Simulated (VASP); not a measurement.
# MgO in VASP: a series of runs

The runs below take MgO through single point, with PBEsol.

Everything below comes from runs of VASP 6.6.1. Logs are shortened: lines on timing, memory, paths and dates and some standing lists are left out, and cuts for length are marked.

## Step 1: The cell of the first run

The structure is hexagonal, space group P-6m2 (No. 187). Conventional cell: a = 2.938 Å, b = 2.938 Å, c = 2.680 Å, α = 90.00°, β = 90.00°, γ = 120.00°. Within 3.0 Å of Mg (site symmetry -6m2) lie 6 O at 2.16 Å and 8 Mg at 2.68 to 2.94 Å. O (site symmetry -6m2) has 6 Mg at 2.16 Å and 8 O at 2.68 to 2.94 Å within 3.0 Å.

## Step 2: Single point, PBEsol

INCAR

```
  PREC = Accurate
  ENCUT = 600
  EDIFF = 1E-6
  ISMEAR = -1
  SIGMA = 0.05
  LREAL = F
  LASPH = T
  NELM = 120
  ALGO = Normal
  ISIF = 2
  LWAVE = F
  LCHARG = F
  GGA = PS
  NBANDS = 11
  GGA_COMPAT = F
```

KPOINTS

```
Automatic mesh
0
Gamma
  13 13 12
```

POSCAR

```
MgO
1.0
    2.9380209034      0.0000000000      0.0000000000
   -1.4690104517      2.5444007392      0.0000000000
    0.0000000000      0.0000000000      2.6796800000
Mg O
1 1
Direct
    0.0000000000      0.0000000000      0.0000000000
    0.3333333333      0.6666666667      0.5000000000
```

Potentials or basis: VASP PAW PBE potentials, release 64 (Mg, O).

Launch:

```sh
$ cat potpaw_PBE.64/Mg/POTCAR potpaw_PBE.64/O/POTCAR > POTCAR
$ mpirun -np 1 vasp_std > vasp.out
```

OUTCAR:

```text
PREC = Accurate
   ENCUT = 600
   EDIFF = 1E-6
   ISMEAR = -1
   LREAL = F
   LASPH = T
   NELM = 120
   ISIF = 2
   GGA = PS

 ion  position               nearest neighbor table
   1  0.000  0.000  0.000-   2 2.16   2 2.16   2 2.16   2 2.16   2 2.16   2 2.16
   2  0.333  0.667  0.500-   1 2.16   1 2.16   1 2.16   1 2.16   1 2.16   1 2.16

  LATTYP: Found a hexagonal cell.
 ALAT       =     2.9380209034
 C/A-ratio  =     0.9120697531

  Lattice vectors:

 A1 = (   2.9380209034,   0.0000000000,   0.0000000000)
 A2 = (  -1.4690104517,   2.5444007392,   0.0000000000)
 A3 = (   0.0000000000,   0.0000000000,   2.6796800000)

Analysis of symmetry for initial positions (statically):
=====================================================================
 Subroutine PRICEL returns:
 Original cell was already a primitive cell.

 Routine SETGRP: Setting up the symmetry group for a
 hexagonal supercell.

 Subroutine GETGRP returns: Found 12 space group operations
 (whereof 12 operations were pure point group operations)
 out of a pool of 24 trial point group operations.

The static configuration has the point symmetry D_3h.

Analysis of symmetry for dynamics (positions and initial velocities):
=====================================================================
 Subroutine PRICEL returns:
 Original cell was already a primitive cell.

 Routine SETGRP: Setting up the symmetry group for a
 hexagonal supercell.

 Subroutine GETGRP returns: Found 12 space group operations
 (whereof 12 operations were pure point group operations)
 out of a pool of 24 trial point group operations.

The dynamic configuration has the point symmetry D_3h.

 Subroutine INISYM returns: Found 12 space group operations
 (whereof 12 operations are pure point group operations),
 and found     1 'primitive' translations

----------------------------------------------------------------------------------------

                                     Primitive cell

  volume of cell :      20.0320

  direct lattice vectors                    reciprocal lattice vectors
     2.938020903  0.000000000  0.000000000     0.340365175  0.196509926  0.000000000
    -1.469010452  2.544400739  0.000000000     0.000000000  0.393019851  0.000000000
     0.000000000  0.000000000  2.679680000     0.000000000  0.000000000  0.373178887

  length of vectors
     2.938020903  2.938020903  2.679680000     0.393019851  0.393019851  0.373178887

  position of ions in fractional coordinates (direct lattice)
     0.000000000  0.000000000  0.000000000
     0.333333333  0.666666667  0.500000000

  ion indices of the primitive-cell ions
   primitive index   ion index
                 1           1
                 2           2

----------------------------------------------------------------------------------------

 KPOINTS: Automatic mesh

Automatic generation of k-mesh.
 Grid dimensions read from file:
 generate k-points for:   13   13   12

 Generating k-lattice:

  Cartesian coordinates                     Fractional coordinates (reciprocal lattice)
     0.026181937  0.015116148  0.000000000     0.076923077 -0.000000000  0.000000000
     0.000000000  0.030232296  0.000000000     0.000000000  0.076923077  0.000000000
     0.000000000  0.000000000  0.031098241     0.000000000  0.000000000  0.083333333

  Length of vectors
     0.030232296  0.030232296  0.031098241

  Shift w.r.t. Gamma in fractional coordinates (k-lattice)
     0.000000000  0.000000000  0.000000000

 Subroutine IBZKPT returns following result:
 ===========================================

 Found    147 irreducible k-points:

 Following reciprocal coordinates:
            Coordinates               Weight
  0.000000  0.000000  0.000000      1.000000
  0.076923 -0.000000  0.000000      6.000000
  0.153846 -0.000000  0.000000      6.000000
  0.230769  0.000000  0.000000      6.000000
  0.307692 -0.000000  0.000000      6.000000
  0.384615  0.000000  0.000000      6.000000
[... 16 lines left out ...]
  0.076923 -0.000000  0.083333     12.000000
  0.153846 -0.000000  0.083333     12.000000
 [... further k-points ...]
   k-points           NKPTS =    147   k-points in BZ     NKDIM =    147   number of bands    NBANDS=     11
   number of dos      NEDOS =    301   number of ions     NIONS =      2
   total plane-waves  NPLWV =  13824
   dimension x,y,z NGX =    24 NGY =   24 NGZ =   24
   dimension x,y,z NGXF=    48 NGYF=   48 NGZF=   48
   ions per type =               1   1
   NGX,Y,Z   is equivalent  to a cutoff of  13.58, 13.58, 14.89 a.u.
   NGXF,Y,Z  is equivalent  to a cutoff of  27.16, 27.16, 29.78 a.u.
 SYSTEM =  unknown system
   PREC   = accura    normal or accurate (medium, high low for compatibility)
   ISTART =      0    job   : 0-new  1-cont  2-samecut
   ICHARG =      2    charge: 1-file 2-atom 10-const
   ISPIN  =      1    spin polarized calculation?
   LNONCOLLINEAR =      F non collinear calculations
   LSORBIT =      F    spin-orbit coupling
   LASPH  =      T    aspherical Exc in radial PAW
   ENCUT  =  600.0 eV  44.10 Ry    6.64 a.u.   5.87  5.87  5.35*2*pi/ulx,y,z
   NELM   =    120;   NELMIN=  2; NELMDL= -5     # of ELM steps
   EDIFF  = 0.1E-05   stopping-criterion for ELM
   LREAL  =      F    real-space projection
   EDIFFG = 0.1E-04   stopping-criterion for IOM
   NSW    =      0    number of steps for IOM
   IBRION =     -1    ionic relax: 0-MD 1-quasi-New 2-CG
   NFREE  =      0    steps in history (QN), initial steepest desc. (CG)
   ISIF   =      2    stress and relaxation
   ISYM   =      2    0-nonsym 1-usesym 2-fastsym
   POTIM  = 0.5000    time-step for ionic-motion
   TEBEG  =    0.0;   TEEND  =   0.0 temperature during run
   PSTRESS=    0.0 pullay stress
   NELECT =       8.0000    total number of electrons
   NUPDOWN=      -1.0000    fix difference up-down
   EMIN   =  10.00;   EMAX   =-10.00  energy-range for DOS
   EFERMI =   0.00;   METHOD = LEGACY
   ISMEAR =    -1;   SIGMA  =   0.05  broadening in eV -4-tet -1-fermi 0-gaus
   EFERMI_NEDOS =   21; number of points for ismear=-14 and -15
   IALGO  =     38    algorithm
   IMIX   =      4    mixing-type and parameters
     AMIX     =   0.40;   BMIX     =  1.00
     AMIX_MAG =   1.60;   BMIX_MAG =  1.00
  volume/ion in A,a.u.               =      10.02        67.59
  Fermi-wavevector in a.u.,A,eV,Ry     =   1.205583  2.278221 19.775115  1.453430
  Thomas-Fermi vector in A             =   2.341275
   LORBIT       =      0    0 simple, 1 ext, 2 COOP (PROOUT), +10 PAW based schemes
   GGA     = PS    functional components
   LHFCALC =     F    Hartree Fock is set to
   AEXX    =    0.0000 exact exchange contribution
   IVDW    =     0    specifies the selected vdW correction
   LEPSILON=     F    determine dielectric tensor
   LRPA    =     F    only Hartree local field effects (RPA)
 non-spin polarized calculation
  energy-cutoff  :      600.00
  volume of cell :       20.03
 maximum number of plane-waves:       686
 NGX is ok and might be reduce to    24

 number of electron       7.9999996 magnetization

 Free energy of the ion-electron system (eV)
  ---------------------------------------------------
  ext. energy  EPLUGINS =         0.00000000
  ---------------------------------------------------
  free energy    TOTEN  =       -11.81894545 eV

  energy without entropy =      -11.81894545  energy(sigma->0) =      -11.81894545

 E-fermi :   4.3011     XC(G=0): -10.9542

 val. band max:        3.1779900450   @ k =   0.3077   0.3077   0.0000
 cond. band min:       6.1038073695   @ k =   0.0000   0.0000   0.0000
 fundamental gap:      2.9258173245
 Fermi energy:         4.3011206932

 k-point     1 :       0.0000    0.0000    0.0000
  band No.  band energies     occupation
      1     -14.1899      2.00000
      2       2.5751      2.00000
      3       2.5751      2.00000
      4       2.7764      2.00000
      5       6.1038      0.00000
      6      14.8769      0.00000
      7      18.6323      0.00000
      8      18.6323      0.00000
      9      22.8346      0.00000
     10      23.9402      0.00000
     11      25.5576      0.00000

 k-point     2 :       0.0769   -0.0000    0.0000
  band No.  band energies     occupation
      1     -14.1369      2.00000
      2       2.1471      2.00000
      3       2.5295      2.00000
      4       2.7956      2.00000
      5       6.5093      0.00000
      6      14.8999      0.00000
      7      17.9560      0.00000
      8      18.7882      0.00000
      9      23.6809      0.00000
     10      23.8383      0.00000
     11      25.6139      0.00000

 k-point     3 :       0.1538   -0.0000    0.0000
  band No.  band energies     occupation
      1     -13.9861      2.00000
      2       1.2317      2.00000
      3       2.4065      2.00000
      4       2.8498      2.00000
      5       7.3612      0.00000
      6      14.7658      0.00000
      7      17.0779      0.00000
      8      19.2096      0.00000
      9      23.5452      0.00000
     10      24.1659      0.00000
     11      25.9794      0.00000

 k-point     4 :       0.2308    0.0000    0.0000
  band No.  band energies     occupation
      1     -13.7626      2.00000
      2       0.2308      2.00000
      3       2.2403      2.00000
      4       2.9277      2.00000
      5       8.2609      0.00000
      6      14.2129      0.00000
      7      16.8390      0.00000
      8      19.7680      0.00000
      9      23.1076      0.00000
     10      23.9032      0.00000
     11      26.6267      0.00000
[... 239 lines left out ...]
 k-point    22 :       0.0000    0.0000    0.0833
  band No.  band energies     occupation
      1     -14.1272      2.00000
      2       2.2139      2.00000
      3       2.6073      2.00000
      4       2.6073      2.00000
      5       6.5449      0.00000
      6      14.9532      0.00000
      7      18.7213      0.00000
      8      18.7213      0.00000
      9      23.0194      0.00000
     10      23.9744      0.00000
     11      25.1417      0.00000

 k-point    23 :       0.0769   -0.0000    0.0833
  band No.  band energies     occupation
      1     -14.0750      2.00000
      2       2.0377      2.00000
      3       2.4220      2.00000
      4       2.5617      2.00000
      5       6.9051      0.00000
      6      14.9688      0.00000
      7      18.0670      0.00000
      8      18.8720      0.00000
      9      23.4463      0.00000
     10      23.9758      0.00000
     11      25.2090      0.00000

 k-point    24 :       0.1538   -0.0000    0.0833
  band No.  band energies     occupation
      1     -13.9264      2.00000
      2       1.2400      2.00000
      3       2.4298      2.00000
      4       2.4386      2.00000
      5       7.6874      0.00000
      6      14.8215      0.00000
      7      17.2221      0.00000
      8      19.2748      0.00000
      9      22.5825      0.00000
     10      24.9923      0.00000
     11      25.4438      0.00000

 [... further k-points ...]

------------------------ aborting loop because EDIFF is reached ----------------------------------------

  FORCE on cell =-STRESS in cart. coord.  units (eV):
  Direction    XX          YY          ZZ          XY          YZ          ZX
  --------------------------------------------------------------------------------------
  -------------------------------------------------------------------------------------
  Total       -0.5527563     -0.5527563     -0.5869117     -0.0000000     -0.0000000      0.0000000
  in kB      -44.2100417    -44.2100417    -46.9418342     -0.0000000     -0.0000000      0.0000000
  external PRESSURE =     -45.1206392 kB  Pullay stress =       0.0000000 kB

 VOLUME and BASIS-vectors are now :
 -----------------------------------------------------------------------------
  energy-cutoff  :      600.00
  volume of cell :       20.03
      direct lattice vectors                 reciprocal lattice vectors
     2.938020903  0.000000000  0.000000000     0.340365175  0.196509926  0.000000000
    -1.469010452  2.544400739  0.000000000     0.000000000  0.393019851  0.000000000
     0.000000000  0.000000000  2.679680000     0.000000000  0.000000000  0.373178887

 POSITION                                       TOTAL-FORCE (eV/Angst)
 -----------------------------------------------------------------------------------
      0.00000      0.00000      0.00000         0.000000      0.000000      0.000000
     -0.00000      1.69627      1.33984        -0.000000      0.000000      0.000000
 -----------------------------------------------------------------------------------
    total drift:                                0.000000     -0.000000     -0.000000

  FREE ENERGIE OF THE ION-ELECTRON SYSTEM (eV)
  ---------------------------------------------------
  free  energy   TOTEN  =       -11.8189454479 eV

  energy  without entropy=      -11.8189454479  energy(sigma->0) =      -11.81894545
```

Wall time 31 s (1 thread of AMD EPYC 7R43 (Zen 3), shared host); peak memory 0.13 GiB.

What came out:

```
Free energy            : -11.8189 eV
Pressure               : -4.5 GPa
Band gap on the k mesh : 2.93 eV (least direct gap 3.33 eV)
```

Levels at points of the mesh, in eV from the valence-band top:
| k point | band 1 | band 2 | band 3 | band 4 | band 5 | band 6 | band 7 | band 8 | band 9 |
| --- | --- | --- | --- | --- | --- | --- | --- | --- | --- |
| (0.00, 0.00, 0.00) | -17.37 | -0.60 | -0.60 | -0.40 | 2.93 | 11.70 | 15.45 | 15.45 | 19.66 |
| (0.00, 0.00, 0.50) | -16.27 | -5.40 | -0.09 | -0.09 | 8.16 | 8.93 | 17.43 | 17.43 | 18.37 |

Caveat: the cell stands under tension; the PAW data sets were made with another functional, which shifts forces and pressure a little.

## Step 3: Single point, PBEsol

INCAR

```
PREC     = Accurate       # precision mode
ENCUT    = 600            # plane-wave cutoff, eV
EDIFF    = 1E-6           # SCF threshold, eV
ISMEAR   = -1             # smearing method
SIGMA    = 0.05           # smearing width, eV
LREAL    = False          # projectors in reciprocal space
LASPH    = True           # aspherical terms in the spheres
NELM     = 120            # most SCF steps
ALGO     = Normal         # electronic algorithm
ISIF     = 2              # what is computed and relaxed
LWAVE    = False          # write WAVECAR
LCHARG   = False          # write CHGCAR
GGA      = PS             # functional
NBANDS   = 11             # bands
GGA_COMPAT= False
```

KPOINTS

```
regular mesh
0
Gamma
  13 13 12
```

Edit POSCAR of step 2 so:

```diff
@@ -9,2 +9,2 @@
     0.0000000000      0.0000000000      0.0000000000
-    0.3333333333      0.6666666667      0.5000000000
+    0.3333333333      0.6666666667      0.5037317889
```

Potentials or basis: VASP PAW PBE potentials, release 64 (Mg, O).

Launch:

```sh
$ cat potpaw_PBE.64/Mg/POTCAR potpaw_PBE.64/O/POTCAR > POTCAR
$ mpirun -np 1 vasp_std > vasp.out
```

It took 44 s on 1 thread of AMD EPYC 7R43 (Zen 3), shared host; peak memory 0.15 GiB.

Results (log left out):

- Free energy: -11.8188 eV
- Pressure: -4.5 GPa
- Largest force: 0.034 eV/Å
- Band gap on the k mesh: 2.93 eV (least direct gap 3.33 eV)

Forces on the atoms (eV/Å):
```
Mg   0.000  0.000  0.034
O    0.000  0.000 -0.034
```

Stress tensor (GPa, compression positive):
```
-4.41  0.00  0.00
 0.00 -4.41  0.00
 0.00  0.00 -4.68
```

Levels at points of the mesh, in eV from the valence-band top:
| k point | band 1 | band 2 | band 3 | band 4 | band 5 | band 6 | band 7 | band 8 |
| --- | --- | --- | --- | --- | --- | --- | --- | --- |
| (0.00, 0.00, 0.00) | -17.37 | -0.60 | -0.60 | -0.40 | 2.93 | 11.70 | 15.45 | 15.45 |
| (0.00, 0.00, 0.50) | -16.27 | -5.40 | -0.09 | -0.09 | 8.16 | 8.93 | 17.43 | 17.43 |

Caveat: the cell stands under tension; the PAW data sets were made with another functional, which shifts forces and pressure a little. A k mesh can miss the band edges.

## Step 4: Single point, PBEsol

INCAR

```
SYSTEM = MgO
PREC = Accurate ; ENCUT = 600
EDIFF = 1E-6 ; ISMEAR = -1
SIGMA = 0.05 ; LREAL = .False.
LASPH = .True. ; NELM = 120
ALGO = Normal ; ISIF = 2
LWAVE = .False. ; LCHARG = .False.
GGA = PS ; NBANDS = 11
GGA_COMPAT = .False.
```

KPOINTS

```
Automatic mesh
0
Gamma
  13 13 12
  0 0 0
```

Edit POSCAR of step 3 so:

```diff
@@ -9,2 +9,2 @@
     0.0000000000      0.0000000000      0.0000000000
-    0.3333333333      0.6666666667      0.5037317889
+    0.3333333333      0.6666666667      0.4962682111
```

Launch:

```sh
$ cat potpaw_PBE.64/Mg/POTCAR potpaw_PBE.64/O/POTCAR > POTCAR
$ mpirun -np 1 vasp_std > vasp.out
```

Run time: 42 s. Hardware: 1 thread of AMD EPYC 7R43 (Zen 3), shared host; peak memory 0.15 GiB.

Results (log left out):

```
Free energy            : -11.8188 eV
Pressure               : -4.5 GPa
Largest force          : 0.034 eV/Å
Band gap on the k mesh : 2.93 eV (least direct gap 3.33 eV)
```

Forces on the atoms (eV/Å):
```
Mg   0.000  0.000 -0.034
O    0.000  0.000  0.034
```

Stress tensor (GPa, compression positive):
```
-4.41  0.00  0.00
 0.00 -4.41  0.00
 0.00  0.00 -4.68
```

Levels at points of the mesh, in eV from the valence-band top:
| k point | band 1 | band 2 | band 3 | band 4 | band 5 | band 6 | band 7 | band 8 |
| --- | --- | --- | --- | --- | --- | --- | --- | --- |
| (0.00, 0.00, 0.00) | -17.37 | -0.60 | -0.60 | -0.40 | 2.93 | 11.70 | 15.45 | 15.45 |
| (0.00, 0.00, 0.50) | -16.27 | -5.40 | -0.09 | -0.09 | 8.16 | 8.93 | 17.43 | 17.43 |

Caveat: the cell stands under tension; the PAW data sets were made with another functional, which shifts forces and pressure a little.

## Step 5: Summary

| cell | gap on the mesh (eV) | pressure (GPa) | largest force (eV/Å) |
| --- | --- | --- | --- |
| as given, atomic positions A | 2.93 | -4.5 | - |
| as given, atomic positions B | 2.93 | -4.5 | 0.03 |
| as given, atomic positions C | 2.93 | -4.5 | 0.03 |

Alike in all rows: task single point; level PBEsol; potentials or basis VASP PAW PBE potentials, release 64 (Mg, O); no spin polarisation; k mesh 13 × 13 × 12; cutoff (eV) 600; smearing fermi-dirac 0.05 eV.

Caveats: the cell stands under tension; the PAW data sets were made with another functional, which shifts forces and pressure a little.

Total energies depend on the potentials used, so only differences within one code and one set of settings carry meaning.
